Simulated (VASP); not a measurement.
# MnAs (P6_3/mmc) in VASP: further runs, part 2 of 2

VASP 6.6.1. Earlier steps stand in the parts before.

### 3 Single point, r2SCAN, collinear spin, antiferromagnetic start

The input, POSCAR:

```
MnAs
1.0
    3.7100000000      0.0000000000      0.0000000000
   -1.8550000000      3.2129540000      0.0000000000
    0.0000000000      0.0000000000      5.6910000000
Mn As
2 2
Direct
    0.0000000000      0.0000000000      0.0000000000
    0.0000000000      0.0000000000      0.5000000000
    0.3333333333      0.6666666667      0.2500000000
    0.6666666667      0.3333333333      0.7500000000
```

The input, INCAR.step1:

```
  PREC = Accurate
  ENCUT = 520
  ISMEAR = -1
  SIGMA = 0.1
  LREAL = F
  LASPH = T
  NELM = 150
  ISPIN = 2
  MAGMOM = 4 -4 0 0
  LMAXMIX = 4
  NBANDS = 30
  GGA = PE
  ALGO = Normal
  EDIFF = 1E-4
  LWAVE = T
  LCHARG = F
```

The input, INCAR.step2:

```
  PREC = Accurate
  ENCUT = 520
  EDIFF = 1E-6
  ISMEAR = -1
  SIGMA = 0.1
  LREAL = F
  LASPH = T
  NELM = 150
  ALGO = Normal
  ISIF = 2
  LWAVE = F
  LCHARG = T
  ISPIN = 2
  MAGMOM = 4 -4 0 0
  LORBIT = 11
  LMAXMIX = 4
  METAGGA = R2SCAN
  LMIXTAU = T
  LELF = T
  LVHAR = T
  NBANDS = 30
  ISTART = 1
```

The input, KPOINTS:

```
regular mesh
0
Gamma
  7 7 4
```

Potentials or basis: VASP PAW PBE potentials, release 64 (Mn_pv, As).

Started as:

```sh
cat potpaw_PBE.64/Mn_pv/POTCAR potpaw_PBE.64/As/POTCAR > POTCAR
cp INCAR.step1 INCAR
mpirun -np 1 vasp_std > vasp.out
cp INCAR.step2 INCAR
mpirun -np 1 vasp_std > vasp.out
```

OUTCAR:

```text
PREC = Accurate
   ENCUT = 520
   EDIFF = 1E-6
   ISMEAR = -1
   LREAL = F
   LASPH = T
   NELM = 150
   ISIF = 2
   ISPIN = 2
   LORBIT = 11
   METAGGA = R2SCAN
   ISTART = 1

 ion  position               nearest neighbor table
   1  0.000  0.000  0.000-   3 2.57   4 2.57   4 2.57   3 2.57   4 2.57   3 2.57   2 2.85   2 2.85

   2  0.000  0.000  0.500-   3 2.57   4 2.57   4 2.57   3 2.57   4 2.57   3 2.57   1 2.85   1 2.85

   3  0.333  0.667  0.250-   1 2.57   2 2.57   1 2.57   2 2.57   1 2.57   2 2.57
   4  0.667  0.333  0.750-   1 2.57   2 2.57   1 2.57   2 2.57   1 2.57   2 2.57

  LATTYP: Found a hexagonal cell.
 ALAT       =     3.7100000000
 C/A-ratio  =     1.5339622642

  Lattice vectors:

 A1 = (   3.7100000000,   0.0000000000,   0.0000000000)
 A2 = (  -1.8550000000,   3.2129540000,   0.0000000000)
 A3 = (   0.0000000000,   0.0000000000,   5.6910000000)

Analysis of symmetry for initial positions (statically):
=====================================================================
 Subroutine PRICEL returns:
 Original cell was already a primitive cell.

 Routine SETGRP: Setting up the symmetry group for a
 hexagonal supercell.

 Subroutine GETGRP returns: Found 24 space group operations
 (whereof 12 operations were pure point group operations)
 out of a pool of 24 trial point group operations.

The static configuration has the point symmetry D_3d.
 The point group associated with its full space group is D_6h.

Analysis of symmetry for dynamics (positions and initial velocities):
=====================================================================
 Subroutine PRICEL returns:
 Original cell was already a primitive cell.

 Routine SETGRP: Setting up the symmetry group for a
 hexagonal supercell.

 Subroutine GETGRP returns: Found 24 space group operations
 (whereof 12 operations were pure point group operations)
 out of a pool of 24 trial point group operations.

The dynamic configuration has the point symmetry D_3d.
[... 166 lines left out ...]
  energy without entropy =      -60.51848507  energy(sigma->0) =      -60.56439257

 E-fermi :   6.6454     XC(G=0): -11.8200

 val. band max:        6.6133430495   @ k =   0.4286   0.1429   0.2500
 cond. band min:       6.7231124327   @ k =   0.2857   0.2857   0.5000
 fundamental gap:      0.1097693832
 Fermi energy:         6.6454059372

 spin component 1

 k-point     1 :       0.0000    0.0000    0.0000
  band No.  band energies     occupation
      1     -45.6773      1.00000
      2     -45.6773      1.00000
      3     -45.6524      1.00000
      4     -40.7590      1.00000
      5     -40.7237      1.00000
      6     -40.7234      1.00000
[... 781 lines left out ...]
     29      16.2639      0.00000
     30      16.3995      0.00000
 Fermi energy:         6.6454059372

 spin component 2

 k-point     1 :       0.0000    0.0000    0.0000
  band No.  band energies     occupation
      1     -45.6773      1.00000
      2     -45.6773      1.00000
      3     -45.6524      1.00000
      4     -40.7590      1.00000
      5     -40.7237      1.00000
      6     -40.7234      1.00000
[... 781 lines left out ...]
     29      16.2639      0.00000
     30      16.3995      0.00000

------------------------ aborting loop because EDIFF is reached ----------------------------------------

  FORCE on cell =-STRESS in cart. coord.  units (eV):
  Direction    XX          YY          ZZ          XY          YZ          ZX
  --------------------------------------------------------------------------------------
  -------------------------------------------------------------------------------------
  Total       -0.4694326     -0.4694325      0.0702223      0.0000000     -0.0000000     -0.0000000
  in kB      -11.0870701    -11.0870684      1.6585122      0.0000000     -0.0000000     -0.0000000
  external PRESSURE =      -6.8385421 kB  Pullay stress =       0.0000000 kB

 VOLUME and BASIS-vectors are now :
 -----------------------------------------------------------------------------
  energy-cutoff  :      520.00
  volume of cell :       67.84
      direct lattice vectors                 reciprocal lattice vectors
     3.710000000  0.000000000  0.000000000     0.269541779  0.155620031  0.000000000
    -1.855000000  3.212954000  0.000000000     0.000000000  0.311240061  0.000000000
     0.000000000  0.000000000  5.691000000     0.000000000  0.000000000  0.175716043

 POSITION                                       TOTAL-FORCE (eV/Angst)
 -----------------------------------------------------------------------------------
      0.00000      0.00000      0.00000         0.000000      0.000000      0.000000
      0.00000      0.00000      2.84550         0.000000      0.000000      0.000000
     -0.00000      2.14197      1.42275        -0.000000      0.000000     -0.000000
      1.85500      1.07098      4.26825        -0.000000     -0.000000      0.000000
 -----------------------------------------------------------------------------------
    total drift:                               -0.000000      0.000000      0.000000

  FREE ENERGIE OF THE ION-ELECTRON SYSTEM (eV)
  ---------------------------------------------------
  free  energy   TOTEN  =       -60.6103000730 eV

  energy  without entropy=      -60.5184850703  energy(sigma->0) =      -60.56439257

 total charge

# of ion       s       p       d       tot
------------------------------------------
    1        0.297   6.248   5.013  11.557
    2        0.297   6.248   5.013  11.557
    3        1.222   1.584   0.050   2.856
    4        1.222   1.584   0.050   2.856
--------------------------------------------------
tot          3.037  15.664  10.125  28.826

 magnetization (x)

# of ion       s       p       d       tot
------------------------------------------
    1        0.039   0.042   3.475   3.556
    2       -0.039  -0.042  -3.475  -3.556
    3        0.000   0.000   0.000   0.000
    4        0.000   0.000   0.000   0.000
--------------------------------------------------
tot          0.000   0.000  -0.000  -0.000
```

It took 3.9 min on 1 thread of Intel Xeon Platinum 8488C (Sapphire Rapids), shared host; peak memory 0.25 GiB.

What came out:

```yaml
Free_energy: -60.6103 eV
Pressure: -0.7 GPa
Band_gap_on_the_k_mesh: zero (filled and empty bands overlap)
Net_moment: 0.00 μB per cell
Site_moments: Mn +3.56, -3.56; As +0.00 μB
Valence_electrons_inside_the_program's_atomic_spheres: Mn 11.56; As 2.86
```

Stress tensor (GPa, compression positive):
```
-1.11  0.00  0.00
 0.00 -1.11  0.00
 0.00  0.00  0.17
```

Levels at points of the mesh, in eV from the Fermi level:
Spin up:
| k point | band 14 | band 15 | band 16 | band 17 | band 18 | band 19 | band 20 | band 21 | band 22 | band 23 |
| --- | --- | --- | --- | --- | --- | --- | --- | --- | --- | --- |
| (0.00, 0.00, 0.00) | -3.22 | -0.87 | -0.87 | 0.59 | 0.59 | 1.45 | 1.45 | 1.53 | 2.13 | 4.13 |
| (0.00, 0.00, 0.50) | -3.01 | -1.84 | -1.84 | -1.44 | 1.27 | 1.27 | 1.62 | 2.01 | 2.01 | 3.68 |
Spin down:
```csv
k point,band 16,band 17,band 18,band 19,band 20,band 21
"(0.00, 0.00, 0.00)",-0.87,0.59,0.59,1.45,1.45,1.53
"(0.00, 0.00, 0.50)",-1.84,-1.44,1.27,1.27,1.62,2.01
```

Caveat: the antiferromagnetic order is the one typed at the start, and another may lie lower; the PAW data sets were made with another functional, which shifts forces and pressure a little.

The gap in the log of VASP goes by the Fermi energy; the results here count the filled bands.